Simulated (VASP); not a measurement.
# Si (P6_3/mmc) in VASP: notebook

The runs below take Si through single point, with PBE.

Program: VASP 6.6.1. These are calculated values, not measurements. Logs are shortened: lines on timing, memory, paths and dates and some standing lists are left out, and cuts for length are marked.

### 1 The cell of the first run

Symmetry: P6_3/mmc, No. 194, hexagonal system. Conventional cell: a = 4.259 Å, b = 4.259 Å, c = 7.919 Å, α = 90.00°, β = 90.00°, γ = 120.00°. Si (site symmetry -6m2) has 9 Si at 2.46 to 2.83 Å within 3.2 Å. Si (site symmetry 3m) has 11 Si at 2.57 to 2.83 Å within 3.4 Å. Within 3.2 Å of Si (site symmetry -6m2) lie 11 Si at 2.46 to 2.83 Å.

This isn't the form of Si at room conditions, which is diamond.

### 2 Single point, PBE

File INCAR:

```
SYSTEM = Si
ALGO     = Normal         ! electronic algorithm
EDIFF    = 1E-6           ! SCF threshold, eV
ENCUT    = 520            ! plane-wave cutoff, eV
GGA      = PE             ! functional
ISIF     = 2              ! what is computed and relaxed
ISMEAR   = 0              ! smearing method
LASPH    = .True.         ! aspherical terms in the spheres
LCHARG   = .False.        ! write CHGCAR
LREAL    = .False.        ! projectors in reciprocal space
LWAVE    = .False.        ! write WAVECAR
NBANDS   = 26             ! bands
NELM     = 80             ! most SCF steps
PREC     = Accurate       ! precision mode
SIGMA    = 0.1            ! smearing width, eV
```

File KPOINTS:

```
k-points
0
Gamma
  6 6 2
  0 0 0
```

File POSCAR:

```
Si
1.0
    4.2590119601      0.0000000026      0.0000000000
   -2.1295059823      3.6884125512      0.0000000000
    0.0000000000      0.0000000000      7.9189847652
Si
8
Direct
    0.0000000000      0.0000000000      0.2500000000
    0.0000000000      0.0000000000      0.7500000000
    0.3333333333      0.6666666667      0.5740560285
    0.6666666667      0.3333333333      0.0740560285
    0.6666666667      0.3333333333      0.4259439715
    0.3333333333      0.6666666667      0.9259439715
    0.3333333333      0.6666666667      0.2500000000
    0.6666666667      0.3333333333      0.7500000000
```

Potentials or basis: VASP PAW PBE potentials, release 64 (Si).

On the command line:

```
$ cat potpaw_PBE.64/Si/POTCAR > POTCAR
$ mpirun -np 1 vasp_std > vasp.out
```

OUTCAR:

```text
SYSTEM = Si
   EDIFF = 1E-6
   ENCUT = 520
   GGA = PE
   ISIF = 2
   ISMEAR = 0
   LASPH = .True.
   LREAL = .False.
   NELM = 80
   PREC = Accurate

 ion  position               nearest neighbor table
   1  0.000  0.000  0.250-   7 2.46   7 2.46   7 2.46   4 2.83   5 2.83   5 2.83   4 2.83   5 2.83
                             4 2.83
   2  0.000  0.000  0.750-   8 2.46   8 2.46   8 2.46   3 2.83   6 2.83   3 2.83   6 2.83   3 2.83
                             6 2.83
   3  0.333  0.667  0.574-   7 2.57   5 2.72   5 2.72   5 2.72   6 2.79   2 2.83   8 2.83   8 2.83
                             2 2.83   2 2.83   8 2.83
   4  0.667  0.333  0.074-   8 2.57   6 2.72   6 2.72   6 2.72   5 2.79   1 2.83   7 2.83   7 2.83
                             1 2.83   1 2.83   7 2.83
   5  0.667  0.333  0.426-   8 2.57   3 2.72   3 2.72   3 2.72   4 2.79   1 2.83   7 2.83   7 2.83
                             1 2.83   1 2.83   7 2.83
   6  0.333  0.667  0.926-   7 2.57   4 2.72   4 2.72   4 2.72   3 2.79   2 2.83   8 2.83   8 2.83
                             2 2.83   2 2.83   8 2.83
   7  0.333  0.667  0.250-   1 2.46   1 2.46   1 2.46   6 2.57   3 2.57   4 2.83   5 2.83   4 2.83
                             5 2.83   4 2.83   5 2.83
   8  0.667  0.333  0.750-   2 2.46   2 2.46   2 2.46   5 2.57   4 2.57   6 2.83   3 2.83   6 2.83
                             3 2.83   6 2.83   3 2.83

  LATTYP: Found a hexagonal cell.
 ALAT       =     4.2590119601
 C/A-ratio  =     1.8593478580

  Lattice vectors:

 A1 = (   4.2590119601,   0.0000000026,   0.0000000000)
 A2 = (  -2.1295059823,   3.6884125512,   0.0000000000)
 A3 = (   0.0000000000,   0.0000000000,   7.9189847652)

Analysis of symmetry for initial positions (statically):
=====================================================================
 Subroutine PRICEL returns:
 Original cell was already a primitive cell.

 Routine SETGRP: Setting up the symmetry group for a
 hexagonal supercell.

 Subroutine GETGRP returns: Found 24 space group operations
 (whereof 12 operations were pure point group operations)
 out of a pool of 24 trial point group operations.

The static configuration has the point symmetry D_3d.
 The point group associated with its full space group is D_6h.

Analysis of symmetry for dynamics (positions and initial velocities):
=====================================================================
 Subroutine PRICEL returns:
[... 115 lines left out ...]
   IBRION =     -1    ionic relax: 0-MD 1-quasi-New 2-CG
   NFREE  =      0    steps in history (QN), initial steepest desc. (CG)
   ISIF   =      2    stress and relaxation
   ISYM   =      2    0-nonsym 1-usesym 2-fastsym
   POTIM  = 0.5000    time-step for ionic-motion
   TEBEG  =    0.0;   TEEND  =   0.0 temperature during run
   PSTRESS=    0.0 pullay stress
   NELECT =      32.0000    total number of electrons
   NUPDOWN=      -1.0000    fix difference up-down
   EMIN   =  10.00;   EMAX   =-10.00  energy-range for DOS
   EFERMI =   0.00;   METHOD = LEGACY
   ISMEAR =     0;   SIGMA  =   0.10  broadening in eV -4-tet -1-fermi 0-gaus
   EFERMI_NEDOS =   21; number of points for ismear=-14 and -15
   IALGO  =     38    algorithm
   IMIX   =      4    mixing-type and parameters
     AMIX     =   0.40;   BMIX     =  1.00
     AMIX_MAG =   1.60;   BMIX_MAG =  1.00
  volume/ion in A,a.u.               =      15.55       104.94
  Fermi-wavevector in a.u.,A,eV,Ry     =   1.041163  1.967513 14.749003  1.084021
  Thomas-Fermi vector in A             =   2.175772
   LORBIT       =      0    0 simple, 1 ext, 2 COOP (PROOUT), +10 PAW based schemes
   GGA     = PE    functional components
   LHFCALC =     F    Hartree Fock is set to
   AEXX    =    0.0000 exact exchange contribution
   IVDW    =     0    specifies the selected vdW correction
   LEPSILON=     F    determine dielectric tensor
   LRPA    =     F    only Hartree local field effects (RPA)
 non-spin polarized calculation
 Gauss-broadening in eV      SIGMA  =   0.10
  energy-cutoff  :      520.00
  volume of cell :      124.40
 maximum number of plane-waves:      3408
 NGX is ok and might be reduce to    32

 number of electron      32.0000000 magnetization

 Free energy of the ion-electron system (eV)
  ---------------------------------------------------
  ext. energy  EPLUGINS =         0.00000000
  ---------------------------------------------------
  free energy    TOTEN  =       -38.82314724 eV

  energy without entropy =      -38.80832738  energy(sigma->0) =      -38.81573731

 E-fermi :   9.2039     XC(G=0): -10.8253

 val. band max:        9.1752302350   @ k =   0.3333   0.3333   0.0000
 cond. band min:       9.2053080137   @ k =   0.3333   0.1667   0.0000
 fundamental gap:      0.0300777786
 Fermi energy:         9.2039187963

 k-point     1 :       0.0000    0.0000    0.0000
  band No.  band energies     occupation
      1      -4.8376      2.00000
      2      -3.2000      2.00000
      3      -1.7542      2.00000
      4       3.7968      2.00000
      5       4.3017      2.00000
      6       4.8585      2.00000
[... 395 lines left out ...]
     25      13.0810      0.00000
     26      13.0810      0.00000

------------------------ aborting loop because EDIFF is reached ----------------------------------------

  FORCE on cell =-STRESS in cart. coord.  units (eV):
  Direction    XX          YY          ZZ          XY          YZ          ZX
  --------------------------------------------------------------------------------------
  -------------------------------------------------------------------------------------
  Total       -0.1373677     -0.1373677      0.1509477     -0.0000000      0.0000000      0.0000000
  in kB       -1.7692015     -1.7692015      1.9441029     -0.0000000      0.0000000      0.0000000
  external PRESSURE =      -0.5314334 kB  Pullay stress =       0.0000000 kB

 VOLUME and BASIS-vectors are now :
 -----------------------------------------------------------------------------
  energy-cutoff  :      520.00
  volume of cell :      124.40
      direct lattice vectors                 reciprocal lattice vectors
     4.259011960  0.000000003  0.000000000     0.234796241  0.135559673  0.000000000
    -2.129505982  3.688412551  0.000000000    -0.000000000  0.271119346  0.000000000
     0.000000000  0.000000000  7.918984765     0.000000000  0.000000000  0.126278813

 POSITION                                       TOTAL-FORCE (eV/Angst)
 -----------------------------------------------------------------------------------
      0.00000      0.00000      1.97975        -0.000000      0.000000     -0.000000
      0.00000      0.00000      5.93924         0.000000     -0.000000     -0.000000
     -0.00000      2.45894      4.54594         0.000000     -0.000000     -0.027112
      2.12951      1.22947      0.58645         0.000000      0.000000     -0.027112
      2.12951      1.22947      3.37304        -0.000000      0.000000      0.027112
     -0.00000      2.45894      7.33254        -0.000000     -0.000000      0.027112
     -0.00000      2.45894      1.97975         0.000000     -0.000000     -0.000000
      2.12951      1.22947      5.93924         0.000000     -0.000000     -0.000000
 -----------------------------------------------------------------------------------
    total drift:                               -0.000000      0.000000      0.000000

  FREE ENERGIE OF THE ION-ELECTRON SYSTEM (eV)
  ---------------------------------------------------
  free  energy   TOTEN  =       -38.8231472423 eV

  energy  without entropy=      -38.8083273805  energy(sigma->0) =      -38.81573731
```

Run time: 31 s. Hardware: 1 thread of AMD EPYC 9R45 (Zen 5), shared host; peak memory 0.19 GiB.

Results:

```yaml
Free_energy: -38.8231 eV
Pressure: -0.1 GPa
Largest_force: 0.027 eV/Å
Band_gap_on_the_k_mesh: zero (bands 16 and 17 overlap by 2.11 eV)
```

Forces on the atoms (eV/Å):
```
Si   0.000  0.000  0.000
Si   0.000  0.000  0.000
Si   0.000  0.000 -0.027
Si   0.000  0.000 -0.027
Si   0.000  0.000  0.027
Si   0.000  0.000  0.027
Si   0.000  0.000  0.000
Si   0.000  0.000  0.000
```

Stress tensor (GPa, compression positive):
```
-0.18  0.00  0.00
 0.00 -0.18  0.00
 0.00  0.00  0.19
```

Caveat: the k points lie up to 0.40 Å⁻¹ apart, too coarse for converged energies and pressures of a metal.

### 3 Single point, PBE

This run uses another cell than the first one, of 16.91 Å³/atom.

File INCAR:

```
PREC = Accurate
ENCUT = 520
EDIFF = 1E-7
ISMEAR = 0
SIGMA = 0.2
LREAL = False
LASPH = True
NELM = 80
ALGO = Normal
ISIF = 2
LWAVE = False
LCHARG = False
GGA = PE
NBANDS = 26
```

File KPOINTS:

```
regular mesh
0
Gamma
  6 6 2
```

File POSCAR:

```
Si
1.0
    3.9942949670      0.0000000000      0.0000000000
   -1.9971474835      3.4591609116      0.0000000000
    0.0000000000      0.0000000000      9.7883456067
Si
8
Direct
    0.0000000000      0.0000000000      0.2500000000
    0.0000000000      0.0000000000      0.7500000000
    0.3333333333      0.6666666667      0.5457698276
    0.6666666667      0.3333333333      0.0457698276
    0.6666666667      0.3333333333      0.4542301724
    0.3333333333      0.6666666667      0.9542301724
    0.3333333333      0.6666666667      0.2500000000
    0.6666666667      0.3333333333      0.7500000000
```

Potentials or basis: VASP PAW PBE potentials, release 64 (Si).

On the command line:

```
$ cat potpaw_PBE.64/Si/POTCAR > POTCAR
$ mpirun -np 1 vasp_std > vasp.out
```

It took 31 s on 1 thread of AMD EPYC 9R45 (Zen 5), shared host; peak memory 0.21 GiB.

The run converged. Its results:

```
Free energy            : -38.9577 eV
Pressure               : 0.4 GPa
Largest force          : 0.103 eV/Å
Band gap on the k mesh : zero (bands 16 and 17 overlap by 1.90 eV)
```

Forces in eV/Å, atoms in the order of the input:
```
Si   0.000  0.000  0.000
Si   0.000  0.000  0.000
Si   0.000  0.000 -0.103
Si   0.000  0.000 -0.103
Si   0.000  0.000  0.103
Si   0.000  0.000  0.103
Si   0.000  0.000  0.000
Si   0.000  0.000  0.000
```

Stress tensor (GPa, compression positive):
```
0.15 0.00 0.00
0.00 0.15 0.00
0.00 0.00 1.05
```

Levels at points of the mesh, in eV from the Fermi level:
```csv
k point,band 13,band 14,band 15,band 16,band 17,band 18,band 19,band 20
"(0.00, 0.00, 0.00)",-1.11,-1.11,-0.66,-0.53,-0.13,-0.12,0.34,0.34
"(0.50, 0.00, 0.00)",-2.65,-2.06,-2.05,-1.22,-0.48,1.93,2.22,2.33
"(0.00, 0.00, 0.50)",-1.32,-1.32,-0.90,-0.90,0.68,0.68,1.29,1.29
"(0.50, 0.00, 0.50)",-1.59,-1.59,-1.18,-1.18,-0.01,-0.01,0.32,0.32
```

### 4 Single point, PBE

This run uses another cell than the first one, of 20.02 Å³/atom.

File INCAR:

```
PREC = Accurate
ENCUT = 520
EDIFF = 1E-6
ISMEAR = 0
SIGMA = 0.1
LREAL = F
LASPH = T
NELM = 60
ALGO = Normal
ISIF = 2
LWAVE = F
LCHARG = F
GGA = PE
NBANDS = 26
```

File KPOINTS:

```
Automatic mesh
0
Gamma
  6 6 2
```

File POSCAR:

```
Si
1.0
    4.7124389900      0.0000000000      0.0000000000
   -2.3562195000      4.0810918800      0.0000000000
    0.0000000000      0.0000000000      8.3280875300
Si
8
Direct
    0.0000000000      0.0000000000      0.2500000000
    0.0000000000      0.0000000000      0.7500000000
    0.3333333300      0.6666666700      0.5823399400
    0.6666666700      0.3333333300      0.0823399400
    0.6666666700      0.3333333300      0.4176600600
    0.3333333300      0.6666666700      0.9176600600
    0.3333333300      0.6666666700      0.2500000000
    0.6666666700      0.3333333300      0.7500000000
```

On the command line:

```
$ cat potpaw_PBE.64/Si/POTCAR > POTCAR
$ mpirun -np 1 vasp_std > vasp.out
```

Run time: 33 s. Hardware: 1 thread of AMD EPYC 9R45 (Zen 5), shared host; peak memory 0.23 GiB.

The run converged. Its results:

- Free energy: -36.8970 eV
- Pressure: -12.3 GPa
- Largest force: 0.131 eV/Å
- Band gap on the k mesh: zero (bands 16 and 17 overlap by 1.87 eV)

Forces on the atoms (eV/Å):
```
Si   0.000  0.000  0.000
Si   0.000  0.000  0.000
Si   0.000  0.000 -0.131
Si   0.000  0.000 -0.131
Si   0.000  0.000  0.131
Si   0.000  0.000  0.131
Si   0.000  0.000  0.000
Si   0.000  0.000  0.000
```

Stress tensor (GPa, compression positive):
```
-13.29   0.00   0.00
  0.00 -13.29   0.00
  0.00   0.00 -10.44
```

Levels at points of the mesh, in eV from the Fermi level:
```
           k point  band 12  band 13  band 14  band 15  band 16  band 17  band 18  band 19  band 20  band 21
(0.00, 0.00, 0.00)    -2.57    -2.57    -1.92    -1.81    -1.81    -1.43    -1.43    -0.73    -0.73     0.73
(0.50, 0.00, 0.00)    -2.04    -1.79    -1.53    -1.19    -0.66     1.82     1.82     1.91     2.37     2.81
(0.00, 0.00, 0.50)    -2.63    -2.18    -2.18    -2.18    -2.18    -0.60    -0.60     0.81     0.81     1.12
(0.50, 0.00, 0.50)    -3.87    -0.54    -0.54    -0.21    -0.21     1.89     1.89     2.39     2.39     3.10
```

Caveat: the k points lie up to 0.38 Å⁻¹ apart, too coarse for converged energies and pressures of a metal.

### 5 The runs side by side

```tsv
cell	smearing	gap on the mesh (eV)	pressure (GPa)	largest force (eV/Å)
a = 4.259, b = 4.259, c = 7.919 Å, angles 90.0, 90.0, 120.0°, 8 atoms, atomic positions A	gaussian 0.1 eV	none	-0.1	0.03
a = 3.994, b = 3.994, c = 9.788 Å, angles 90.0, 90.0, 120.0°, 8 atoms, atomic positions B	gaussian 0.2 eV	none	0.4	0.10
a = 4.712, b = 4.712, c = 8.328 Å, angles 90.0, 90.0, 120.0°, 8 atoms, atomic positions C	gaussian 0.1 eV	none	-12.3	0.13
```

Alike in all rows: task single point; level PBE; potentials or basis VASP PAW PBE potentials, release 64 (Si); no spin polarisation; k mesh 6 × 6 × 2; cutoff (eV) 520.

Caveats: some runs use coarse meshes.

Absolute energies hang on the potentials; compare differences alone.

The gap in the log of VASP goes by the Fermi energy; the results here count the filled bands.